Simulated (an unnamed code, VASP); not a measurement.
TaSeF in VASP and in the unnamed code

Contents of INCAR:

```
PREC = Accurate
ENCUT = 600
EDIFF = 1E-6
ISMEAR = 0
SIGMA = 0.1
LREAL = F
LASPH = T
NELM = 100
ALGO = Normal
ISIF = 3
LWAVE = F
LCHARG = F
GGA = PE
IVDW = 12
IBRION = 2
NSW = 100
EDIFFG = -0.01
```

File KPOINTS:

```
Automatic mesh
0
Gamma
  18 18 8
```

File POSCAR:

```
TaSeF
1.0
    3.1188323339      0.0000000000      0.0000000000
   -1.5594161669      2.7009880313      0.0000000000
    0.0000000000      0.0000000000      6.0346572164
Ta Se F
1 1 1
Direct
    0.6666666667      0.3333333333      0.3011257877
    0.0000000000      0.0000000000      0.0010299626
    0.3333333333      0.6666666667      0.5366047698
```

Input for the unnamed code:

```yaml
crystal:
  lattice:
    - [3.1188323339, 0.0, 0.0]
    - [-1.5594161669, 2.7009880313, 0.0]
    - [0.0, 0.0, 6.0346572164]
  atoms:
    - { symbol: Ta, position: [0.6666666667, 0.3333333333, 0.3011257877] }
    - { symbol: Se, position: [0.0, 0.0, 0.0010299626] }
    - { symbol: F, position: [0.3333333333, 0.6666666667, 0.5366047698] }
basis:
  ecutwfc: 420
kpoints:
  mp_grid: { grid: [18, 18, 8] }
hamiltonian:
  xc: pbe
  dispersion: d3bj
scf:
  occupations: { method: gaussian, width: 0.1 }
output:
  forces: true
  stress: true
  eigenvalues: true
relax:
  adjacent_minimum: "off"
  f_tol: 0.01
  max_steps: 80
  cell: { stress_tol: 0.05 }
```

Alike in both runs: task relaxation of cell and atoms; functional PBE; dispersion D3(BJ); k mesh 18 × 18 × 8; occupations gaussian, width 0.1 eV; no spin polarisation.

```csv
,VASP,unnamed code
version,VASP 6.6.1,unnamed code
potentials or method,"VASP PAW PBE potentials, release 64 (Ta_pv, Se, F), cutoff 600 eV","scalar-relativistic, plane waves, PAW"
valence electrons in the cell,24,36
```

The unnamed code gave:

| Quantity | Value |
| --- | --- |
| gap on the k mesh at the Fermi level, each at its own relaxed structure (eV) | none |
| relaxed volume (Å³/atom) | 17.04 |
| relaxed length of the cell vector where the two differ most (Å) | 6.090 |

Estimate VASP's values.

gap on the k mesh at the Fermi level, each at its own relaxed structure (eV): none; relaxed volume (Å³/atom): 17.01; relaxed length of the cell vector where the two differ most (Å): 6.071.

A gap of «none» marks a metal or a gap that the smearing closes. VASP's potentials hold 24 valence electrons a cell and the unnamed code's 36, so a difference there can come from the potentials and not from the codes.

Spin-orbit coupling is off throughout.

Run times:

|  | VASP | unnamed code |
| --- | --- | --- |
| wall time | not given | 198 s |
| run on | 1 core | 1 thread |
| processor | Intel Xeon 6975P-C (Granite Rapids) | Arm Neoverse V1 |
| launch command | `mpirun -np 1 vasp_std > vasp.out` | `dft run input.yaml --threads 1 --pin off --max-ram 2048MiB --backend cpu --events-out ev --progress --plain --runs-dir out` |

Each run was timed once on a host shared with other jobs, which can slow it. The unnamed code's time covers its whole relaxation, of 6 steps. The unnamed code was a development build.
